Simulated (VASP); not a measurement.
# Hf31SiO63 (a cell with a defect) in VASP: a series of runs

Hf31SiO63 (a cell with a defect) is run at these levels: PBE; tasks: single point.

Program: VASP 6.6.1. These are calculated values, not measurements. Logs are shortened: lines on timing, memory, paths and dates and some standing lists are left out, and cuts for length are marked.

## Step 1: The cell of the first run

The cell holds a defect, 95 atoms: a = 10.323 Å, b = 10.425 Å, c = 10.705 Å, α = 90.00°, β = 99.66°, γ = 90.00°.

## Step 2: Single point, PBE

INCAR reads:

```
SYSTEM = Hf31SiO63
PREC = Accurate
ENCUT = 520
EDIFF = 1E-6
ISMEAR = -1
SIGMA = 0.01
LREAL = Auto
LASPH = .True.
NELM = 120
ALGO = Normal
ISIF = 2
LWAVE = .False.
LCHARG = .False.
GGA = PE
NBANDS = 399
GGA_COMPAT = .False.
```

KPOINTS reads:

```
regular mesh
0
Gamma
  1 1 1
  0 0 0
```

POSCAR reads:

```
Hf31SiO63
1.0
   10.3232443400      0.0000000000     -0.0100672100
    0.0000000000     10.4249879500      0.0000000000
   -1.7858212400      0.0000000000     10.5551946600
Hf O Si
31 63 1
Direct
    0.1354999794      0.2282529544      0.3539266729
    0.3546418125      0.4763408263      0.3900562548
    0.3617190213      0.2706523953      0.1436838226
    0.1393240199      0.0218634794      0.1040003932
    0.1393351774      0.2293816388      0.8540628044
    0.3654080512      0.4792873807      0.8945857639
    0.3631413306      0.2681707111      0.6466381155
    0.1312522250      0.0250556648      0.6045446129
    0.1367293438      0.7285472016      0.3529673287
    0.3621606842      0.9775796891      0.3954145830
    0.3635910128      0.7705326092      0.1453714543
    0.1374051779      0.5210028338      0.1021212547
    0.1367944587      0.7277080940      0.8547809707
    0.3671429774      0.9751509042      0.8940383695
    0.3493739123      0.7766565215      0.6426905239
    0.1372645165      0.5203797348      0.6038925369
    0.6352520648      0.2309299957      0.3564938108
    0.8588986458      0.4839033369      0.4002996860
    0.8624948844      0.2727748446      0.1497669919
    0.6387567695      0.0226948490      0.1050013833
    0.6413621060      0.2308675478      0.8558649485
    0.8599744110      0.4790603153      0.8959660147
    0.8580181812      0.2786114597      0.6519915147
    0.6385648721      0.0210846770      0.6048413145
    0.6413504291      0.7293637209      0.3552680773
    0.8606106675      0.9787896477      0.3972907283
    0.8637168430      0.7716281284      0.1472436130
    0.6384730859      0.5200934597      0.1062775486
    0.6510396540      0.7275727148      0.8600783947
    0.8656394682      0.9789199111      0.8955324647
    0.8579174026      0.7651600070      0.6459129426
    0.2245094617      0.3717546370      0.4872438708
    0.2750220438      0.1209131134      0.2613037374
    0.2788041686      0.1261365531      0.0108548089
    0.2226500008      0.3773207759      0.2366654013
    0.0331474977      0.1636998320      0.1754277469
    0.4669043465      0.4136435204      0.0744550170
    0.4636928436      0.3367723075      0.3227969496
    0.0311177802      0.0867658942      0.4254667866
    0.2266536902      0.3708136633      0.9881084665
    0.2759922017      0.1206689623      0.7614577131
    0.2735046582      0.1277654346      0.5119588059
    0.2268583131      0.3792242948      0.7369187933
    0.0314290726      0.1667638956      0.6760784168
    0.4673434197      0.4095254428      0.5680900537
    0.4668057854      0.3337899879      0.8254404712
    0.0343763445      0.0888285168      0.9264521179
    0.2215466001      0.8720164035      0.4883322464
    0.2749987744      0.6207149640      0.2606522011
    0.2781403687      0.6278773350      0.0112619987
    0.2254619246      0.8779036156      0.2379646058
    0.0346118306      0.6651956416      0.1740952976
    0.4704940656      0.9090894997      0.0716271034
    0.4669553691      0.8356436734      0.3248924043
    0.0369063902      0.5833268329      0.4227582377
    0.2273818812      0.8711791709      0.9869918962
    0.2786600583      0.6226097770      0.7595637699
    0.2788532751      0.6287046493      0.5120928273
    0.2251344224      0.8801148803      0.7360655196
    0.0365381726      0.6654021790      0.6737600691
    0.4681909068      0.9053870157      0.5735491300
    0.4703454567      0.8266396555      0.8142367424
    0.0365757329      0.5855147906      0.9253453352
    0.7079462249      0.3874703874      0.4991238305
    0.7736447624      0.1219730973      0.2638711443
    0.7763516617      0.1284537493      0.0136181387
    0.7232222836      0.3793422567      0.2462671792
    0.5332024013      0.1627492327      0.1761303114
    0.9666826218      0.4140813298      0.0764302362
    0.9656848352      0.3365140198      0.3277412678
    0.5303653968      0.0873315902      0.4261503443
    0.7235016389      0.3709950028      0.9965991349
    0.7762542176      0.1181338719      0.7620202164
    0.7717318810      0.1383673214      0.5122860595
    0.7313793096      0.3720254861      0.7538176851
    0.5331364697      0.1619405544      0.6759855715
    0.9636159046      0.4157929463      0.5754309572
    0.9738642420      0.3417386586      0.8258522850
    0.5356633012      0.0819920883      0.9242714811
    0.7200798133      0.8776664674      0.4876886848
    0.7754133406      0.6211294728      0.2591444798
    0.7758310828      0.6273811131      0.0174514385
    0.7247352038      0.8779926517      0.2389285140
    0.5328758639      0.6614430953      0.1772974191
    0.9683013406      0.9146354089      0.0763505654
    0.9664971300      0.8365246552      0.3266834184
    0.5346747793      0.5808480802      0.4275741479
    0.7281609355      0.8692065087      0.9889936218
    0.7944006279      0.6365692772      0.7808727190
    0.7871632002      0.6404215571      0.4997546831
    0.7217420085      0.8762694892      0.7377388262
    0.9627322372      0.9154069969      0.5766823791
    0.9721039477      0.8411188652      0.8252451745
    0.5372853227      0.5853656996      0.9200991373
    0.6033876985      0.5067539002      0.5728863788
```

Potentials or basis: VASP PAW PBE potentials, release 64 (Hf_pv, O, Si).

On the command line:

```
$ cat potpaw_PBE.64/Hf_pv/POTCAR potpaw_PBE.64/O/POTCAR potpaw_PBE.64/Si/POTCAR > POTCAR
$ mpirun -np 1 vasp_gam > vasp.out
```

OUTCAR:

```text
SYSTEM = Hf31SiO63
   PREC = Accurate
   ENCUT = 520
   EDIFF = 1E-6
   ISMEAR = -1
   LREAL = Auto
   LASPH = .True.
   NELM = 120
   ISIF = 2
   GGA = PE

 ion  position               nearest neighbor table
   1  0.135  0.228  0.354-  39 2.05  70 2.06  36 2.13  32 2.16  33 2.19  35 2.28  42 2.28  19 3.30
                             2 3.42   8 3.42   4 3.44  10 3.49   3 3.53   7 3.61
   2  0.355  0.476  0.390-  38 2.04  49 2.12  32 2.13  87 2.13  45 2.17  35 2.21  58 2.28  95 2.97
                             3 3.41   1 3.42   9 3.44   7 3.49  16 3.49  12 3.53
   3  0.362  0.271  0.144-  37 2.05  68 2.08  38 2.14  34 2.15  35 2.18  40 2.24  33 2.28  17 3.34
                             2 3.41   4 3.44   6 3.45  12 3.47   1 3.53   5 3.56
   4  0.139  0.022  0.104-  36 2.06  85 2.07  47 2.14  51 2.16  34 2.18  33 2.25  56 2.29  30 3.32
                             1 3.44   5 3.44   3 3.44  11 3.48  14 3.55  10 3.58
   5  0.139  0.229  0.854-  47 2.05  78 2.05  44 2.14  40 2.15  41 2.17  43 2.28  34 2.29  23 3.36
                             8 3.41   4 3.44   6 3.48   7 3.49  14 3.52   3 3.56
   6  0.365  0.479  0.895-  46 2.05  94 2.07  37 2.14  57 2.17  40 2.19  50 2.27  43 2.27  28 3.33
                             7 3.45   3 3.45   5 3.48  13 3.48  12 3.52  16 3.60
   7  0.363  0.268  0.647-  76 2.05  45 2.08  46 2.14  42 2.15  43 2.17  41 2.25  32 2.30  21 3.36
                             6 3.45   8 3.46   5 3.49   2 3.49  16 3.49   1 3.61
   8  0.131  0.025  0.605-  44 2.02  92 2.06  39 2.12  59 2.18  42 2.18  41 2.28  48 2.31  26 3.30
                             5 3.41  15 3.41   1 3.42   7 3.46  10 3.57  14 3.64
   9  0.137  0.729  0.353-  55 2.04  86 2.07  52 2.13  48 2.16  49 2.18  51 2.27  58 2.30  27 3.30
[... 25 lines left out ...]
  22  0.860  0.479  0.896-  78 2.07  89 2.10  63 2.11  75 2.16  69 2.17  72 2.22  82 2.28  12 3.34
                            23 3.34  29 3.35  21 3.41  19 3.46  28 3.49
  23  0.858  0.279  0.652-  77 2.05  75 2.08  44 2.12  78 2.14  74 2.17  73 2.29  64 2.35  22 3.34
                             5 3.36  21 3.41  18 3.44  24 3.49  17 3.62
  24  0.639  0.021  0.605-  76 2.05  61 2.11  91 2.15  71 2.16  74 2.20  80 2.21  73 2.25  10 3.35
                            17 3.44  21 3.46  26 3.48  31 3.48  23 3.49  30 3.60
  25  0.641  0.729  0.355-  54 2.09  87 2.12  84 2.16  80 2.16  81 2.17  90 2.18  83 2.25  95 3.36
                            11 3.36  18 3.39  26 3.43  28 3.44  27 3.48  31 3.53
  26  0.861  0.979  0.397-  86 2.06  39 2.07  92 2.13  80 2.15  65 2.15  83 2.27  74 2.35   8 3.30
                            25 3.43  27 3.44  31 3.47  24 3.48  17 3.49  20 3.58
  27  0.864  0.772  0.147-  85 2.06  52 2.06  86 2.14  82 2.14  83 2.17  88 2.25  81 2.26   9 3.30
                            26 3.44  30 3.46  20 3.48  28 3.48  25 3.48  29 3.50
  28  0.638  0.520  0.106-  84 2.05  37 2.07  82 2.15  67 2.17  94 2.20  72 2.22  81 2.24   6 3.33
                            29 3.43  25 3.44  19 3.44  27 3.48  22 3.49  18 3.58
  29  0.651  0.728  0.860-  89 2.06  94 2.06  88 2.09  62 2.12  82 2.20  91 2.23  22 3.35  31 3.41
                            30 3.41  28 3.43  27 3.50  15 3.60
  30  0.866  0.979  0.896-  93 2.03  47 2.06  73 2.13  85 2.15  88 2.19  66 2.30  91 2.32   4 3.32
                            29 3.41  27 3.46  31 3.47  21 3.48  20 3.53  24 3.60
  31  0.858  0.765  0.646-  90 2.07  60 2.09  92 2.11  89 2.15  91 2.18  93 2.22  80 2.34  13 3.36
                            29 3.41  30 3.47  26 3.47  24 3.48  25 3.53
  32  0.225  0.372  0.487-   2 2.13   1 2.16  16 2.27   7 2.30
  33  0.275  0.121  0.261-  10 2.16   1 2.19   4 2.25   3 2.28
  34  0.279  0.126  0.011-   3 2.15   4 2.18   5 2.29  14 2.29
  35  0.223  0.377  0.237-  12 2.16   3 2.18   2 2.21   1 2.28
[... 382 lines left out ...]
   GGA     = PE    functional components
   LHFCALC =     F    Hartree Fock is set to
   AEXX    =    0.0000 exact exchange contribution
   IVDW    =     0    specifies the selected vdW correction
   LEPSILON=     F    determine dielectric tensor
   LRPA    =     F    only Hartree local field effects (RPA)
 non-spin polarized calculation
  energy-cutoff  :      520.00
  volume of cell :     1135.76
 maximum number of plane-waves:     15281
 NGX is ok and might be reduce to    80
   NGX = 39   NGY = 39   NGZ = 39

 number of electron     691.9999988 magnetization

 Free energy of the ion-electron system (eV)
  ---------------------------------------------------
  ext. energy  EPLUGINS =         0.00000000
  ---------------------------------------------------
  free energy    TOTEN  =      -956.67973843 eV

  energy without entropy =     -956.67973843  energy(sigma->0) =     -956.67973843

 E-fermi :   4.9902     XC(G=0): -11.2137

 val. band max:        4.7480320164   @ k =   0.0000   0.0000   0.0000
 cond. band min:       6.6957643713   @ k =   0.0000   0.0000   0.0000
 fundamental gap:      1.9477323549
 Fermi energy:         4.9902003124

 k-point     1 :       0.0000    0.0000    0.0000
  band No.  band energies     occupation
      1     -26.9279      2.00000
      2     -26.8481      2.00000
      3     -26.8294      2.00000
      4     -26.7958      2.00000
      5     -26.7828      2.00000
      6     -26.7738      2.00000
[... 350 lines left out ...]
    357       7.5992      0.00000
    358       7.6321      0.00000
 [bands above 358 left out]

------------------------ aborting loop because EDIFF is reached ----------------------------------------

  FORCE on cell =-STRESS in cart. coord.  units (eV):
  Direction    XX          YY          ZZ          XY          YZ          ZX
  --------------------------------------------------------------------------------------
  -------------------------------------------------------------------------------------
  Total      -21.0338243    -29.8825809    -18.0114204      2.5770199     -0.9773146      3.1896970
  in kB      -29.6717027    -42.1543437    -25.4081000      3.6353146     -1.3786646      4.4995974
  external PRESSURE =     -32.4113821 kB  Pullay stress =       0.0000000 kB

 VOLUME and BASIS-vectors are now :
 -----------------------------------------------------------------------------
  energy-cutoff  :      520.00
  volume of cell :     1135.76
      direct lattice vectors                 reciprocal lattice vectors
    10.323244340  0.000000000 -0.010067210     0.096884757  0.000000000  0.016391821
     0.000000000 10.424987950  0.000000000     0.000000000  0.095923372  0.000000000
    -1.785821240  0.000000000 10.555194660     0.000092406  0.000000000  0.094755715

 POSITION                                       TOTAL-FORCE (eV/Angst)
 -----------------------------------------------------------------------------------
      0.76675      2.37953      3.73440        -0.062964     -0.020365     -0.061962
      2.96448      4.96585      4.11355         0.045900     -0.035233      0.041281
      3.47752      2.82155      1.51297         0.060059      0.019395      0.057275
      1.25255      0.22793      1.09634        -0.065398      0.023747     -0.057278
     -0.08681      2.39130      9.01340        -0.073489     -0.007804     -0.062272
      2.17463      4.99657      9.43885         0.058383     -0.026949      0.064754
[... 87 lines left out ...]
      3.90340      6.10243      9.70642         0.006882     -0.006145      0.031965
      5.20585      5.28290      6.04085         0.014677      0.011055      0.020812
 -----------------------------------------------------------------------------------
    total drift:                               -0.007497      0.036805      0.010476

  FREE ENERGIE OF THE ION-ELECTRON SYSTEM (eV)
  ---------------------------------------------------
  free  energy   TOTEN  =      -956.6797384278 eV

  energy  without entropy=     -956.6797384277  energy(sigma->0) =     -956.67973843
```

Wall time 21 min (1 thread of AMD EPYC 7R43 (Zen 3), shared host); peak memory 0.99 GiB.

What came out:

```
Free energy            : -956.6797 eV
Pressure               : -3.2 GPa
Largest force          : 0.191 eV/Å
Band gap on the k mesh : 1.95 eV
```

Forces in eV/Å, atoms in the order of the input:
```
Hf  -0.063 -0.020 -0.062
Hf   0.046 -0.035  0.041
Hf   0.060  0.019  0.057
Hf  -0.065  0.024 -0.057
Hf  -0.073 -0.008 -0.062
Hf   0.058 -0.027  0.065
Hf   0.063  0.017  0.062
Hf  -0.060  0.020 -0.064
Hf  -0.068 -0.018 -0.064
Hf   0.056 -0.017  0.049
Hf   0.059  0.013  0.059
Hf  -0.065  0.021 -0.065
Hf  -0.069 -0.006 -0.054
Hf   0.044 -0.005  0.071
Hf  -0.063  0.093  0.029
Hf  -0.062  0.017 -0.057
Hf  -0.063 -0.041 -0.073
Hf   0.065  0.030  0.057
Hf   0.063  0.017  0.048
Hf  -0.056  0.017 -0.060
Hf  -0.040 -0.001 -0.068
Hf   0.061 -0.004  0.032
Hf   0.065  0.017  0.079
Hf  -0.048  0.010 -0.058
Hf  -0.029 -0.015 -0.052
Hf   0.062 -0.026  0.050
Hf   0.048  0.008  0.051
Hf  -0.031  0.023 -0.052
Hf   0.043  0.008  0.061
Hf   0.068 -0.011  0.056
Hf   0.061  0.005  0.064
O    0.040  0.005 -0.022
O   -0.048 -0.010  0.009
O   -0.050  0.013  0.020
O    0.052  0.017  0.001
O    0.015  0.013  0.046
O   -0.011  0.009 -0.041
O   -0.012 -0.006 -0.040
O    0.016 -0.010  0.044
O    0.043 -0.011 -0.008
O   -0.044  0.006  0.006
O   -0.039  0.012  0.016
O    0.044  0.000 -0.014
O    0.029 -0.009  0.037
O   -0.164 -0.087 -0.046
O   -0.012  0.005 -0.042
O    0.019 -0.015  0.039
O    0.063 -0.023  0.000
O   -0.040 -0.016  0.014
O   -0.044  0.004  0.010
O    0.047  0.003 -0.009
O    0.011  0.008  0.042
O   -0.024  0.018 -0.034
O   -0.017 -0.007 -0.038
O    0.012  0.010  0.046
O    0.050 -0.008 -0.009
O   -0.036  0.002  0.002
O   -0.045  0.009  0.008
O    0.063 -0.006 -0.013
O    0.014 -0.009  0.041
O   -0.036  0.010 -0.031
O   -0.025 -0.001 -0.039
O    0.024 -0.002  0.052
O    0.098 -0.069 -0.057
O   -0.041 -0.005  0.008
O   -0.050  0.006  0.012
O    0.034  0.000  0.002
O    0.013  0.009  0.031
O   -0.009  0.004 -0.026
O   -0.007 -0.017 -0.049
O    0.017 -0.008  0.036
O    0.040 -0.001  0.005
O   -0.048  0.000  0.020
O   -0.060  0.012  0.006
O    0.079 -0.085  0.069
O    0.015  0.004  0.028
O   -0.022  0.012 -0.041
O   -0.023 -0.024 -0.040
O    0.008 -0.007  0.043
O    0.040  0.009 -0.008
O   -0.049 -0.006  0.008
O   -0.066  0.012  0.002
O    0.045 -0.002 -0.005
O    0.021  0.007  0.030
O   -0.012  0.006 -0.037
O   -0.008 -0.011 -0.039
O   -0.030  0.055 -0.093
O    0.043 -0.018 -0.018
O   -0.034  0.034  0.043
O    0.007  0.036 -0.042
O    0.039 -0.005 -0.009
O   -0.007  0.012 -0.049
O   -0.020 -0.012 -0.014
O    0.007 -0.006  0.032
Si   0.015  0.011  0.021
```

Stress tensor (GPa, compression positive):
```
-2.97  0.36  0.45
 0.36 -4.22 -0.14
 0.45 -0.14 -2.54
```

Caveat: the k points lie up to 0.62 Å⁻¹ apart; spin-orbit coupling is left out, which moves the levels of the heavy elements.

(Part 1 of 3 ends here.)
